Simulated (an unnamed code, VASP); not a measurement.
## Re in VASP and in the unnamed code

The input INCAR:

```
SYSTEM = Re
ALGO = Fast ; EDIFF = 1E-6
EDIFFG = -0.01 ; ENCUT = 600
GGA = PE ; IBRION = 2
ISIF = 3 ; ISMEAR = 0
LASPH = .True. ; LCHARG = .False.
LREAL = .False. ; LWAVE = .False.
NELM = 80 ; NSW = 100
PREC = Accurate ; SIGMA = 0.1
```

The input KPOINTS:

```
k-points
0
Gamma
  9 9 9
  0 0 0
```

POSCAR

```
Re
1.0
    4.0666239237      2.3478664170      1.6300827126
   -4.0666239237      2.3478664170      1.6300827126
    0.0000000000     -4.6957328341      1.6300827126
Re
6
Direct
    0.4368059164      0.2500000000      0.0631940836
    0.0631940836      0.4368059164      0.2500000000
    0.2500000000      0.0631940836      0.4368059164
    0.5631940836      0.7500000000      0.9368059164
    0.9368059164      0.5631940836      0.7500000000
    0.7500000000      0.9368059164      0.5631940836
```

Input for the unnamed code:

```yaml
crystal:
  lattice:
    - [4.0666239237, 2.347866417, 1.6300827126]
    - [-4.0666239237, 2.347866417, 1.6300827126]
    - [0.0, -4.6957328341, 1.6300827126]
  atoms:
    - { symbol: Re, position: [0.4368059164, 0.25, 0.0631940836] }
    - { symbol: Re, position: [0.0631940836, 0.4368059164, 0.25] }
    - { symbol: Re, position: [0.25, 0.0631940836, 0.4368059164] }
    - { symbol: Re, position: [0.5631940836, 0.75, 0.9368059164] }
    - { symbol: Re, position: [0.9368059164, 0.5631940836, 0.75] }
    - { symbol: Re, position: [0.75, 0.9368059164, 0.5631940836] }
basis:
  ecutwfc: 420
kpoints:
  mp_grid: { grid: [9, 9, 9] }
hamiltonian:
  xc: pbe
scf:
  occupations: { method: gaussian, width: 0.1 }
output:
  forces: true
  stress: true
  eigenvalues: true
relax:
  adjacent_minimum: "off"
  f_tol: 0.01
  max_steps: 80
  cell: { stress_tol: 0.05 }
```

Alike in both runs: task relaxation of cell and atoms; functional PBE; k mesh 9 × 9 × 9; occupations gaussian, width 0.1 eV; no spin polarisation.

```csv
,VASP,unnamed code
version,VASP 6.6.1,unnamed code
potentials or method,"VASP PAW PBE potentials, release 64 (Re)","scalar-relativistic, plane waves, PAW"
plane-wave cutoff (eV),600,420
valence electrons in the cell,42,90
```

|  | VASP | unnamed code | unnamed code less VASP |
| --- | --- | --- | --- |
| gap on the k mesh at the Fermi level, each at its own relaxed structure (eV) | none | none | - |
| relaxed volume (Å³/atom) | 15.54 | 15.56 | +0.023 |
| relaxed length of the cell vector where the two differ most in proportion (Å) | 4.966 | 4.971 | +0.0053 |

A gap of «none» marks a metal or a gap that the smearing closes. VASP's potentials hold 42 valence electrons a cell and the unnamed code's 90, so a difference there can come from the potentials and not from the codes.

Neither program's run includes spin-orbit coupling.
